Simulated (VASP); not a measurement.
Here is a VASP 6.6.1 calculation.

INCAR

```
SYSTEM = BaTa3O2
  PREC = Accurate
  ENCUT = 600
  EDIFF = 1E-6
  ISMEAR = 0
  SIGMA = 0.1
  LREAL = .FALSE.
  LASPH = .TRUE.
  NELM = 60
  ALGO = Normal
  ISIF = 3
  LWAVE = .FALSE.
  LCHARG = .FALSE.
  GGA = PE
  IBRION = 2
  NSW = 90
  EDIFFG = -0.04
```

The input KPOINTS:

```
Automatic mesh
0
G
  6 6 2
  0 0 0
```

The input POSCAR:

```
BaTa3O2
1.0
    3.5483469300      0.0000000000      0.0000000000
    0.0000000000      3.5483469300      0.0000000000
    0.0000000000      0.0000000000      7.7766666900
Ba Ta O
1 3 2
Direct
    0.0000000000      0.0000000000      0.0000000000
    0.5000000000      0.5000000000      0.0000000000
    0.0000000000      0.5000000000      0.3820000000
    0.5000000000      0.0000000000      0.6180000000
    0.0000000000      0.5000000000      0.7340000300
    0.5000000000      0.0000000000      0.2659999700
```

Potentials or basis: VASP PAW PBE potentials, release 64 (Ba_sv, Ta_pv, O).

Run with:

```sh
$ cat potpaw_PBE.64/Ba_sv/POTCAR potpaw_PBE.64/Ta_pv/POTCAR potpaw_PBE.64/O/POTCAR > POTCAR
$ mpirun -np 1 vasp_std > vasp.out
```

Problem. Estimate the relaxed volume.

Solution. 16.63 Å³/atom.

Problem. What does it give for the space group after relaxing (to 0.1 Å)?

Solution. P4/mmm (No. 123).

Final structure:
```
Ba Ta O
1.0
     4.94857    0.00000    0.00000
     0.00000    4.94857    0.00000
     0.00000    0.00000    4.07486
Ba Ta O
1 3 2
Direct
  0.00000 0.00000 0.00000
  0.50000 0.50000 0.00000
  0.00000 0.50000 0.49924
  0.50000 0.00000 0.50076
  0.00000 0.50000 0.99901
  0.50000 0.00000 0.00099
```

Caveat: the k points lie up to 0.77 Å⁻¹ apart in the final cell, too coarse for converged energies and pressures of a metal; a cell axis changed by over 15 % at a fixed basis, so the end point is rough.

Run time: the PBE cell relaxation behind this (6 atoms in its input) needed 48 min on one MPI rank of Intel Xeon Platinum 8488C (Sapphire Rapids). The host was shared with other jobs, which can slow a run.
